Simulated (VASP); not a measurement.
# GaN (Cm) in VASP: single point with r2SCAN

Aim: the single point of GaN with r2SCAN.

Everything below comes from runs of VASP 6.6.1. Logs are shortened: lines on timing, memory, paths and dates and some standing lists are left out, and cuts for length are marked.

**1. The cell of the first run**

Symmetry: Cm, No. 8, monoclinic system. The conventional cell has a = 5.508 Å, b = 3.180 Å, c = 10.423 Å, α = 90.00°, β = 97.59°, γ = 90.00°. Within 2.6 Å of Ga (site symmetry m) lie 4 N at 1.95 to 2.38 Å. Within 2.6 Å of Ga (site symmetry m) lie 4 N at 1.94 to 1.95 Å. Ga (site symmetry m) has 4 N at 1.94 to 1.95 Å within 2.6 Å. Ga (site symmetry m) has 4 N at 1.94 to 1.95 Å within 2.6 Å. N (site symmetry m) has 4 Ga at 1.95 to 2.38 Å and 1 N at 2.62 Å within 2.7 Å. N (site symmetry m) has 4 Ga at 1.94 to 1.95 Å within 2.6 Å. N (site symmetry m) has 4 Ga at 1.94 to 1.95 Å within 2.6 Å. Within 2.7 Å of N (site symmetry m) lie 4 Ga at 1.94 to 1.95 Å and 1 N at 2.62 Å.

**2. Single point, r2SCAN (the part above a cut slid along it)**

File POSCAR:

```
GaN
1.0
   -3.1799996605      0.0000000000      0.0000000000
   -1.5899998302     -2.7539604900      0.0000000000
   -1.1924998727     -0.6884901225     10.3320000000
Ga N
4 4
Direct
    0.1067708333      0.1067708333      0.9062500000
    0.2317708333      0.2317708333      0.4062500000
    0.6276041667      0.6276041667      0.1562500000
    0.5026041667      0.5026041667      0.6562500000
    0.3098958333      0.3098958333      0.0937500000
    0.1848958333      0.1848958333      0.5937500000
    0.5807291667      0.5807291667      0.3437500000
    0.4557291667      0.4557291667      0.8437500000
```

File INCAR.step1:

```
SYSTEM = GaN
PREC = Accurate
ENCUT = 520
ISMEAR = 0
SIGMA = 0.05
LREAL = .FALSE.
LASPH = .TRUE.
NELM = 80
NBANDS = 46
GGA = PE
ALGO = Normal
EDIFF = 1E-4
LWAVE = .TRUE.
LCHARG = .FALSE.
```

File INCAR.step2:

```
SYSTEM = GaN
PREC = Accurate
ENCUT = 520
EDIFF = 1E-7
ISMEAR = 0
SIGMA = 0.05
LREAL = .FALSE.
LASPH = .TRUE.
NELM = 80
ALGO = Normal
ISIF = 2
LWAVE = .FALSE.
LCHARG = .FALSE.
METAGGA = R2SCAN
LMIXTAU = .TRUE.
NBANDS = 46
ISTART = 1
```

File KPOINTS:

```
regular mesh
0
G
  10 10 3
  0 0 0
```

Potentials or basis: VASP PAW PBE potentials, release 64 (Ga_d, N).

Launch:

```console
$ cat potpaw_PBE.64/Ga_d/POTCAR potpaw_PBE.64/N/POTCAR > POTCAR
$ cp INCAR.step1 INCAR
$ mpirun -np 1 vasp_std > vasp.out
$ cp INCAR.step2 INCAR
$ mpirun -np 1 vasp_std > vasp.out
```

OUTCAR:

```text
SYSTEM = GaN
   PREC = Accurate
   ENCUT = 520
   EDIFF = 1E-7
   ISMEAR = 0
   LREAL = .FALSE.
   LASPH = .TRUE.
   NELM = 80
   ISIF = 2
   METAGGA = R2SCAN
   ISTART = 1

 ion  position               nearest neighbor table
   1  0.107  0.107  0.906-   8 1.95   8 1.95   8 1.95
   2  0.232  0.232  0.406-   6 1.94   7 1.95   7 1.95   7 1.95
   3  0.628  0.628  0.156-   7 1.94   5 1.95   5 1.95   5 1.95
   4  0.503  0.503  0.656-   8 1.94   6 1.95   6 1.95   6 1.95
   5  0.310  0.310  0.094-   3 1.95   3 1.95   3 1.95
   6  0.185  0.185  0.594-   2 1.94   4 1.95   4 1.95   4 1.95
   7  0.581  0.581  0.344-   3 1.94   2 1.95   2 1.95   2 1.95
   8  0.456  0.456  0.844-   4 1.94   1 1.95   1 1.95   1 1.95

  LATTYP: Found a base centered monoclinic cell.
 ALAT       =     5.5079209800
 B/A-ratio  =     0.5773502692
 C/A-ratio  =     1.8924297494
 COS(beta)  =    -0.1321053001

  Lattice vectors:

 A1 = (   3.1799996605,   0.0000000000,   0.0000000000)
 A2 = (   1.5899998302,   2.7539604900,   0.0000000000)
 A3 = (  -1.1924998727,  -0.6884901225,  10.3320000000)

Analysis of symmetry for initial positions (statically):
=====================================================================
 Subroutine PRICEL returns:
 Original cell was already a primitive cell.

 Routine SETGRP: Setting up the symmetry group for a
 base centered monoclinic supercell.

 Subroutine GETGRP returns: Found  2 space group operations
 (whereof  2 operations were pure point group operations)
 out of a pool of  4 trial point group operations.

The static configuration has the point symmetry C_1h.

Analysis of symmetry for dynamics (positions and initial velocities):
=====================================================================
 Subroutine PRICEL returns:
 Original cell was already a primitive cell.

 Routine SETGRP: Setting up the symmetry group for a
 base centered monoclinic supercell.

 Subroutine GETGRP returns: Found  2 space group operations
 (whereof  2 operations were pure point group operations)
 out of a pool of  4 trial point group operations.

The dynamic configuration has the point symmetry C_1h.

 Subroutine INISYM returns: Found  2 space group operations
 (whereof  2 operations are pure point group operations),
 and found     1 'primitive' translations

----------------------------------------------------------------------------------------
[... 109 lines left out ...]
   IBRION =     -1    ionic relax: 0-MD 1-quasi-New 2-CG
   NFREE  =      0    steps in history (QN), initial steepest desc. (CG)
   ISIF   =      2    stress and relaxation
   ISYM   =      2    0-nonsym 1-usesym 2-fastsym
   POTIM  = 0.5000    time-step for ionic-motion
   TEBEG  =    0.0;   TEEND  =   0.0 temperature during run
   PSTRESS=    0.0 pullay stress
   NELECT =      72.0000    total number of electrons
   NUPDOWN=      -1.0000    fix difference up-down
   EMIN   =  10.00;   EMAX   =-10.00  energy-range for DOS
   EFERMI =   0.00;   METHOD = LEGACY
   ISMEAR =     0;   SIGMA  =   0.05  broadening in eV -4-tet -1-fermi 0-gaus
   EFERMI_NEDOS =   21; number of points for ismear=-14 and -15
   IALGO  =     38    algorithm
   IMIX   =      4    mixing-type and parameters
     AMIX     =   0.40;   BMIX     =  1.00
     AMIX_MAG =   1.60;   BMIX_MAG =  1.00
  volume/ion in A,a.u.               =      11.31        76.33
  Fermi-wavevector in a.u.,A,eV,Ry     =   1.517036  2.866783 31.312431  2.301399
  Thomas-Fermi vector in A             =   2.626346
   LORBIT       =      0    0 simple, 1 ext, 2 COOP (PROOUT), +10 PAW based schemes
   METAGGA = R2SCAN    functional components
   LHFCALC =     F    Hartree Fock is set to
   AEXX    =    0.0000 exact exchange contribution
   IVDW    =     0    specifies the selected vdW correction
   LEPSILON=     F    determine dielectric tensor
   LRPA    =     F    only Hartree local field effects (RPA)
 non-spin polarized calculation
 Gauss-broadening in eV      SIGMA  =   0.05
  energy-cutoff  :      520.00
  volume of cell :       90.48
 maximum number of plane-waves:      2455
   NGX = 11   NGY = 11   NGZ = 39

 number of electron      72.0000002 magnetization

 Free energy of the ion-electron system (eV)
  ---------------------------------------------------
  ext. energy  EPLUGINS =         0.00000000
  ---------------------------------------------------
  free energy    TOTEN  =       -86.04638560 eV

  energy without entropy =      -86.04638560  energy(sigma->0) =      -86.04638560

 E-fermi :   5.8701     XC(G=0): -12.7334

 val. band max:        5.6378767152   @ k =   0.0000   0.0000   0.0000
 cond. band min:       6.9592169143   @ k =   0.0000   0.0000   0.0000
 fundamental gap:      1.3213401991
 Fermi energy:         5.8700600896

 k-point     1 :       0.0000    0.0000    0.0000
  band No.  band energies     occupation
      1     -11.7687      2.00000
      2     -11.1523      2.00000
      3     -10.8396      2.00000
      4     -10.3227      2.00000
      5      -9.3688      2.00000
      6      -9.3369      2.00000
[... 1165 lines left out ...]
     45      15.1045      0.00000
     46      15.7326      0.00000

 [... further k-points ...]

------------------------ aborting loop because EDIFF is reached ----------------------------------------

  FORCE on cell =-STRESS in cart. coord.  units (eV):
  Direction    XX          YY          ZZ          XY          YZ          ZX
  --------------------------------------------------------------------------------------
  -------------------------------------------------------------------------------------
  Total       -1.6989403     -0.8809779      4.7521740     -0.7083762      1.8011766      3.1197012
  in kB      -30.0828886    -15.5993479     84.1460519    -12.5431142     31.8931717     55.2400931
  external PRESSURE =      12.8212718 kB  Pullay stress =       0.0000000 kB

 VOLUME and BASIS-vectors are now :
 -----------------------------------------------------------------------------
  energy-cutoff  :      520.00
  volume of cell :       90.48
      direct lattice vectors                 reciprocal lattice vectors
    -3.179999661  0.000000000  0.000000000    -0.314465442  0.181556708 -0.024196671
    -1.589999830 -2.753960490  0.000000000     0.000000000 -0.363113416 -0.024196671
    -1.192499873 -0.688490122 10.332000000     0.000000000  0.000000000  0.096786682

 POSITION                                       TOTAL-FORCE (eV/Angst)
 -----------------------------------------------------------------------------------
     -1.59000     -0.91799      9.36338        -0.631560     -0.364631      0.331018
     -1.59000     -0.91799      4.19738         0.009377      0.005414     -0.430746
     -3.18000     -1.83597      1.61438        -0.178162     -0.102862      0.250439
     -3.18000     -1.83597      6.78038        -0.087018     -0.050240     -0.546797
     -1.59000     -0.91799      0.96863         1.307953      0.755147      0.050297
     -1.59000     -0.91799      6.13463        -0.017653     -0.010192      0.367602
     -3.18000     -1.83597      3.55163         0.075907      0.043825      0.481380
     -3.18000     -1.83597      8.71762        -0.478845     -0.276461     -0.503192
 -----------------------------------------------------------------------------------
    total drift:                               -0.003793     -0.002190      0.049404

  FREE ENERGIE OF THE ION-ELECTRON SYSTEM (eV)
  ---------------------------------------------------
  free  energy   TOTEN  =       -86.0463855976 eV

  energy  without entropy=      -86.0463855976  energy(sigma->0) =      -86.04638560
```

It took 20 min on 1 thread of Intel Xeon 8259CL, shared host; peak memory 0.4 GiB.

What came out:

```yaml
Free_energy: -86.0464 eV
Pressure: 1.3 GPa
Largest_force: 1.511 eV/Å
Band_gap_on_the_k_mesh: 1.32 eV
```

Forces in eV/Å, atoms in the order of the input:
```
Ga  -0.632 -0.365  0.331
Ga   0.009  0.005 -0.431
Ga  -0.178 -0.103  0.250
Ga  -0.087 -0.050 -0.547
N    1.308  0.755  0.050
N   -0.018 -0.010  0.368
N    0.076  0.044  0.481
N   -0.479 -0.276 -0.503
```

Stress tensor (GPa, compression positive):
```
-3.01 -1.25  5.52
-1.25 -1.56  3.19
 5.52  3.19  8.41
```

Caveat: the cell differs from its parent crystal (the part above a cut slid along it); the stress differs along the axes, from -3 to 8 GPa; the PAW data sets were made with another functional, which shifts forces and pressure a little.
